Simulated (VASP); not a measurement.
# Bi3O (Pm-3m) in VASP: single point with PBE

Aim: the single point of Bi3O with PBE.

All numbers are computed with VASP 6.6.1; they aren't measurements. Logs are shortened: lines on timing, memory, paths and dates and some standing lists are left out, and cuts for length are marked.

### Step 1. The cell of the first run

Symmetry: Pm-3m, No. 221, cubic system. Conventional cell: a = 4.665 Å, b = 4.665 Å, c = 4.665 Å, α = 90.00°, β = 90.00°, γ = 90.00°. Bi (site symmetry 4/mmm) has 8 Bi at 3.30 Å and 4 O at 3.30 Å within 4.3 Å. O (site symmetry m-3m) has 12 Bi at 3.30 Å within 4.3 Å.

### Step 2. Single point, PBE

INCAR reads:

```
  PREC = Accurate
  ENCUT = 600
  EDIFF = 1E-6
  ISMEAR = 0
  SIGMA = 0.1
  LREAL = False
  LASPH = True
  NELM = 120
  ALGO = Normal
  ISIF = 2
  LWAVE = False
  LCHARG = False
  GGA = PE
  NBANDS = 34
  GGA_COMPAT = False
```

KPOINTS reads:

```
regular mesh
0
Gamma
  10 10 10
```

POSCAR reads:

```
Bi3O
1.0
    4.6653896931      0.0000000000      0.0000000000
    0.0000000000      4.6653896931      0.0000000000
    0.0000000000      0.0000000000      4.6653896931
Bi O
3 1
Direct
    0.0000000000      0.5000000000      0.5000000000
    0.5000000000      0.0000000000      0.5000000000
    0.5000000000      0.5000000000      0.0000000000
    0.0000000000      0.0000000000      0.0000000000
```

Potentials or basis: VASP PAW PBE potentials, release 64 (Bi_d, O).

The run is started by

```console
> cat potpaw_PBE.64/Bi_d/POTCAR potpaw_PBE.64/O/POTCAR > POTCAR
> mpirun -np 1 vasp_std > vasp.out
```

OUTCAR:

```text
PREC = Accurate
   ENCUT = 600
   EDIFF = 1E-6
   ISMEAR = 0
   LREAL = False
   LASPH = True
   NELM = 120
   ISIF = 2
   GGA = PE

 ion  position               nearest neighbor table
   1  0.000  0.500  0.500-   2 3.30   3 3.30   3 3.30   2 3.30   2 3.30   3 3.30   3 3.30   2 3.30

   2  0.500  0.000  0.500-   1 3.30   3 3.30   3 3.30   1 3.30   3 3.30   3 3.30   1 3.30   1 3.30

   3  0.500  0.500  0.000-   1 3.30   2 3.30   1 3.30   2 3.30   2 3.30   2 3.30   1 3.30   1 3.30

   4  0.000  0.000  0.000-

  LATTYP: Found a simple cubic cell.
 ALAT       =     4.6653896931

  Lattice vectors:

 A1 = (   4.6653896931,   0.0000000000,   0.0000000000)
 A2 = (   0.0000000000,   4.6653896931,   0.0000000000)
 A3 = (   0.0000000000,   0.0000000000,   4.6653896931)

Analysis of symmetry for initial positions (statically):
=====================================================================
 Subroutine PRICEL returns:
 Original cell was already a primitive cell.

 Routine SETGRP: Setting up the symmetry group for a
 simple cubic supercell.

 Subroutine GETGRP returns: Found 48 space group operations
 (whereof 48 operations were pure point group operations)
 out of a pool of 48 trial point group operations.

The static configuration has the point symmetry O_h .

Analysis of symmetry for dynamics (positions and initial velocities):
=====================================================================
 Subroutine PRICEL returns:
 Original cell was already a primitive cell.

 Routine SETGRP: Setting up the symmetry group for a
 simple cubic supercell.

 Subroutine GETGRP returns: Found 48 space group operations
 (whereof 48 operations were pure point group operations)
 out of a pool of 48 trial point group operations.

The dynamic configuration has the point symmetry O_h .

 Subroutine INISYM returns: Found 48 space group operations
 (whereof 48 operations are pure point group operations),
 and found     1 'primitive' translations

----------------------------------------------------------------------------------------

                                     Primitive cell

  volume of cell :     101.5462

  direct lattice vectors                    reciprocal lattice vectors
     4.665389693  0.000000000  0.000000000     0.214344367  0.000000000  0.000000000
     0.000000000  4.665389693  0.000000000     0.000000000  0.214344367  0.000000000
     0.000000000  0.000000000  4.665389693     0.000000000  0.000000000  0.214344367

  length of vectors
     4.665389693  4.665389693  4.665389693     0.214344367  0.214344367  0.214344367

  position of ions in fractional coordinates (direct lattice)
     0.000000000  0.500000000  0.500000000
     0.500000000  0.000000000  0.500000000
     0.500000000  0.500000000  0.000000000
     0.000000000  0.000000000  0.000000000

  ion indices of the primitive-cell ions
   primitive index   ion index
                 1           1
                 2           2
                 3           3
                 4           4

----------------------------------------------------------------------------------------

 KPOINTS: regular mesh

Automatic generation of k-mesh.
 Grid dimensions read from file:
 generate k-points for:   10   10   10

 Generating k-lattice:

  Cartesian coordinates                     Fractional coordinates (reciprocal lattice)
     0.021434437  0.000000000  0.000000000     0.100000000  0.000000000  0.000000000
     0.000000000  0.021434437  0.000000000     0.000000000  0.100000000  0.000000000
     0.000000000  0.000000000  0.021434437     0.000000000  0.000000000  0.100000000

  Length of vectors
     0.021434437  0.021434437  0.021434437

  Shift w.r.t. Gamma in fractional coordinates (k-lattice)
     0.000000000  0.000000000  0.000000000

 Subroutine IBZKPT returns following result:
 ===========================================

 Found     56 irreducible k-points:

 Following reciprocal coordinates:
            Coordinates               Weight
  0.000000  0.000000  0.000000      1.000000
  0.100000  0.000000  0.000000      6.000000
  0.200000  0.000000  0.000000      6.000000
  0.300000  0.000000  0.000000      6.000000
  0.400000  0.000000  0.000000      6.000000
  0.500000  0.000000  0.000000      3.000000
[... 16 lines left out ...]
  0.200000  0.100000  0.100000     24.000000
  0.300000  0.100000  0.100000     24.000000
 [... further k-points ...]
   k-points           NKPTS =     56   k-points in BZ     NKDIM =     56   number of bands    NBANDS=     34
   number of dos      NEDOS =    301   number of ions     NIONS =      4
   total plane-waves  NPLWV =  64000
   dimension x,y,z NGX =    40 NGY =   40 NGZ =   40
   dimension x,y,z NGXF=    80 NGYF=   80 NGZF=   80
   ions per type =               3   1
   NGX,Y,Z   is equivalent  to a cutoff of  14.25, 14.25, 14.25 a.u.
   NGXF,Y,Z  is equivalent  to a cutoff of  28.51, 28.51, 28.51 a.u.
 SYSTEM =  unknown system
   PREC   = accura    normal or accurate (medium, high low for compatibility)
   ISTART =      0    job   : 0-new  1-cont  2-samecut
   ICHARG =      2    charge: 1-file 2-atom 10-const
   ISPIN  =      1    spin polarized calculation?
   LNONCOLLINEAR =      F non collinear calculations
   LSORBIT =      F    spin-orbit coupling
   LASPH  =      T    aspherical Exc in radial PAW
   ENCUT  =  600.0 eV  44.10 Ry    6.64 a.u.   9.32  9.32  9.32*2*pi/ulx,y,z
   NELM   =    120;   NELMIN=  2; NELMDL= -5     # of ELM steps
   EDIFF  = 0.1E-05   stopping-criterion for ELM
   LREAL  =      F    real-space projection
   EDIFFG = 0.1E-04   stopping-criterion for IOM
   NSW    =      0    number of steps for IOM
   IBRION =     -1    ionic relax: 0-MD 1-quasi-New 2-CG
   NFREE  =      0    steps in history (QN), initial steepest desc. (CG)
   ISIF   =      2    stress and relaxation
   ISYM   =      2    0-nonsym 1-usesym 2-fastsym
   POTIM  = 0.5000    time-step for ionic-motion
   TEBEG  =    0.0;   TEEND  =   0.0 temperature during run
   PSTRESS=    0.0 pullay stress
   NELECT =      51.0000    total number of electrons
   NUPDOWN=      -1.0000    fix difference up-down
   EMIN   =  10.00;   EMAX   =-10.00  energy-range for DOS
   EFERMI =   0.00;   METHOD = LEGACY
   ISMEAR =     0;   SIGMA  =   0.10  broadening in eV -4-tet -1-fermi 0-gaus
   EFERMI_NEDOS =   21; number of points for ismear=-14 and -15
   IALGO  =     38    algorithm
   IMIX   =      4    mixing-type and parameters
     AMIX     =   0.40;   BMIX     =  1.00
     AMIX_MAG =   1.60;   BMIX_MAG =  1.00
  volume/ion in A,a.u.               =      25.39       171.32
  Fermi-wavevector in a.u.,A,eV,Ry     =   1.301299  2.459098 23.039807  1.693378
  Thomas-Fermi vector in A             =   2.432441
   LORBIT       =      0    0 simple, 1 ext, 2 COOP (PROOUT), +10 PAW based schemes
   GGA     = PE    functional components
   LHFCALC =     F    Hartree Fock is set to
   AEXX    =    0.0000 exact exchange contribution
   IVDW    =     0    specifies the selected vdW correction
   LEPSILON=     F    determine dielectric tensor
   LRPA    =     F    only Hartree local field effects (RPA)
 non-spin polarized calculation
 Gauss-broadening in eV      SIGMA  =   0.10
  energy-cutoff  :      600.00
  volume of cell :      101.55
 maximum number of plane-waves:      3448
 NGX is ok and might be reduce to    40

 number of electron      50.9999998 magnetization

 Free energy of the ion-electron system (eV)
  ---------------------------------------------------
  ext. energy  EPLUGINS =         0.00000000
  ---------------------------------------------------
  free energy    TOTEN  =       -15.04022517 eV

  energy without entropy =      -14.98603867  energy(sigma->0) =      -15.01313192

 E-fermi :   7.1768     XC(G=0): -10.3317

 val. band max:        7.1761522355   @ k =   0.4000   0.3000   0.3000
 cond. band min:       7.1784772096   @ k =   0.4000   0.4000   0.3000
 fundamental gap:      0.0023249741
 Fermi energy:         7.1768404956

 k-point     1 :       0.0000    0.0000    0.0000
  band No.  band energies     occupation
      1     -16.1611      2.00000
      2     -16.1611      2.00000
      3     -16.1611      2.00000
      4     -16.1099      2.00000
      5     -16.0462      2.00000
      6     -16.0462      2.00000
[... 26 lines left out ...]
     33      13.6722      0.00000
     34      13.6722      0.00000

 k-point     2 :       0.1000    0.0000    0.0000
  band No.  band energies     occupation
      1     -16.1600      2.00000
      2     -16.1522      2.00000
      3     -16.1522      2.00000
      4     -16.1042      2.00000
      5     -16.0455      2.00000
      6     -16.0413      2.00000
[... 26 lines left out ...]
     33      13.8739      0.00000
     34      14.0980      0.00000

 k-point     3 :       0.2000    0.0000    0.0000
  band No.  band energies     occupation
      1     -16.1571      2.00000
      2     -16.1265      2.00000
      3     -16.1265      2.00000
      4     -16.0881      2.00000
      5     -16.0438      2.00000
      6     -16.0274      2.00000
[... 26 lines left out ...]
     33      14.2430      0.00000
     34      14.5073      0.00000
[... 704 lines left out ...]
 k-point    23 :       0.2000    0.1000    0.1000
  band No.  band energies     occupation
      1     -16.1430      2.00000
      2     -16.1229      2.00000
      3     -16.1199      2.00000
      4     -16.0747      2.00000
      5     -16.0351      2.00000
      6     -16.0216      2.00000
[... 26 lines left out ...]
     33      14.3868      0.00000
     34      14.6632      0.00000

 k-point    24 :       0.3000    0.1000    0.1000
  band No.  band energies     occupation
      1     -16.1387      2.00000
      2     -16.0918      2.00000
      3     -16.0862      2.00000
      4     -16.0487      2.00000
      5     -16.0313      2.00000
      6     -15.9985      2.00000
[... 26 lines left out ...]
     33      14.7476      0.00000
     34      15.7014      0.00000

 [... further k-points ...]

------------------------ aborting loop because EDIFF is reached ----------------------------------------

  FORCE on cell =-STRESS in cart. coord.  units (eV):
  Direction    XX          YY          ZZ          XY          YZ          ZX
  --------------------------------------------------------------------------------------
  -------------------------------------------------------------------------------------
  Total       -0.0447717     -0.0447717     -0.0447717      0.0000000      0.0000000     -0.0000000
  in kB       -0.7063993     -0.7063993     -0.7063993      0.0000000      0.0000000     -0.0000000
  external PRESSURE =      -0.7063993 kB  Pullay stress =       0.0000000 kB

 VOLUME and BASIS-vectors are now :
 -----------------------------------------------------------------------------
  energy-cutoff  :      600.00
  volume of cell :      101.55
      direct lattice vectors                 reciprocal lattice vectors
     4.665389693  0.000000000  0.000000000     0.214344367  0.000000000  0.000000000
     0.000000000  4.665389693  0.000000000     0.000000000  0.214344367  0.000000000
     0.000000000  0.000000000  4.665389693     0.000000000  0.000000000  0.214344367

 POSITION                                       TOTAL-FORCE (eV/Angst)
 -----------------------------------------------------------------------------------
      0.00000      2.33269      2.33269         0.000000      0.000000      0.000000
      2.33269      0.00000      2.33269         0.000000      0.000000      0.000000
      2.33269      2.33269      0.00000         0.000000      0.000000      0.000000
      0.00000      0.00000      0.00000         0.000000      0.000000      0.000000
 -----------------------------------------------------------------------------------
    total drift:                               -0.000000     -0.000000     -0.000000

  FREE ENERGIE OF THE ION-ELECTRON SYSTEM (eV)
  ---------------------------------------------------
  free  energy   TOTEN  =       -15.0402251706 eV

  energy  without entropy=      -14.9860386652  energy(sigma->0) =      -15.01313192
```

Run time: 5.7 min. Hardware: 1 thread of Intel Xeon 8481C, shared host; peak memory 0.36 GiB.

Results:

| Quantity | Value |
| --- | --- |
| Free energy | -15.0402 eV |
| Pressure | -0.1 GPa |
| Band gap on the k mesh | zero (an odd number of electrons rules out a gap without spin polarisation) |

Caveat: spin-orbit coupling is left out, which moves the levels of the heavy elements.
